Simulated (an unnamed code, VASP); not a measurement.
Given: the input of a run of the unnamed code on MnO2.

Contents of input.yaml:

```yaml
crystal:
  lattice:
    - [2.8374059371, 0.0, 0.0]
    - [-1.4187029685, 2.4572656224, 0.0]
    - [0.0, 0.0, 4.5704914233]
  atoms:
    - { symbol: Mn, position: [0.0, 0.0, 0.5], spin: 4.0 }
    - { symbol: O, position: [0.3333333333, 0.6666666667, 0.70629257] }
    - { symbol: O, position: [0.6666666667, 0.3333333333, 0.29370743] }
hamiltonian:
  xc: lda
  pseudopotentials: { kind: paw }
magnetization:
  spin_polarized: true
kpoints:
  mp_grid: { grid: [11, 11, 6] }
scf:
  occupations: { method: fermi_dirac, width: 0.05 }
output:
  forces: true
  stress: true
  eigenvalues: true
```

Potentials or basis: unnamed-code PAW.

Command:

```bash
$ dft run input.yaml --threads 1 --pin off --max-ram 3584MiB --backend cpu --events-out ev --progress --plain --runs-dir out
```

Question: Set up the same calculation for VASP 6.6.1. Potentials there: VASP PAW LDA potentials, release 64 (Mn_sv, O).

Answer: As run (the cutoff follows the program's own potentials):

INCAR

```
SYSTEM = MnO2
ALGO = Normal
EDIFF = 1E-6
ENCUT = 700
GGA_COMPAT = .FALSE.
ISIF = 2
ISMEAR = -1
ISPIN = 2
LASPH = .TRUE.
LCHARG = .TRUE.
LELF = .TRUE.
LMAXMIX = 4
LORBIT = 11
LREAL = .FALSE.
LVHAR = .TRUE.
LWAVE = .FALSE.
MAGMOM = 4 0 0
NBANDS = 24
NELM = 200
PREC = Accurate
SIGMA = 0.05
```

File KPOINTS:

```
k-points
0
G
  11 11 6
  0 0 0
```

POSCAR

```
MnO2
1.0
    2.8374059371      0.0000000000      0.0000000000
   -1.4187029685      2.4572656224      0.0000000000
    0.0000000000      0.0000000000      4.5704914233
Mn O
1 2
Direct
    0.0000000000      0.0000000000      0.5000000000
    0.3333333333      0.6666666667      0.7062925700
    0.6666666667      0.3333333333      0.2937074300
```

Potentials or basis: VASP PAW LDA potentials, release 64 (Mn_sv, O).

Command:

```sh
$ cat potpaw_LDA.64/Mn_sv/POTCAR potpaw_LDA.64/O/POTCAR > POTCAR
$ mpirun -np 1 vasp_std > vasp.out
```

Both were run:

|  | VASP | unnamed code | unnamed code less VASP |
| --- | --- | --- | --- |
| gap on the k mesh at the Fermi level (eV) | 0.25 | 0.37 | +0.117 |
| least direct gap on the mesh (eV) | 0.28 | 0.40 | +0.122 |
| pressure (GPa) | -4.9 | -5.0 | -0.04 |
| traceless stress, the component that is largest in VASP (GPa) | 1.18 | 1.41 | +0.235 |
| rms of the force components (eV/Å) | 0.113 | 0.125 | +0.0116 |
| net moment per atom (μB) | 1.00 | 1.00 | +0.001 |
| size of the moment on the site where the two differ most (μB) | 2.66 | 2.45 | -0.211 |

LDA's correlation is that of Perdew and Zunger in VASP and of Perdew and Wang (1992) in the unnamed code. Site moments also hang on the region over which each program counts them. Atom by atom the forces differ by 0.012 eV/Å (rms over components).

Noted on the unnamed code's run: Pulay correction over one GPa; odd divisions of the mesh miss points on the zone boundary, where band edges often lie, so the gap on the mesh can be too wide.

How long it took:

|  | unnamed code | VASP |
| --- | --- | --- |
| wall time | 7.1 s | not given |
| run on | 1 thread | 1 core |
| processor | Intel Xeon at 2.3 GHz | Intel Xeon Platinum 8259CL (Skylake/Cascade Lake) |
| launch command | `dft run input.yaml --threads 1 --pin off --max-ram 3584MiB --backend cpu --events-out ev --progress --plain --runs-dir out` | `mpirun -np 1 vasp_std > vasp.out` |

Each time is that of a single run on a shared host, so it is rough. A run may also have computed things that aren't shown. The unnamed code was a development build. These times show the scale of the cost.
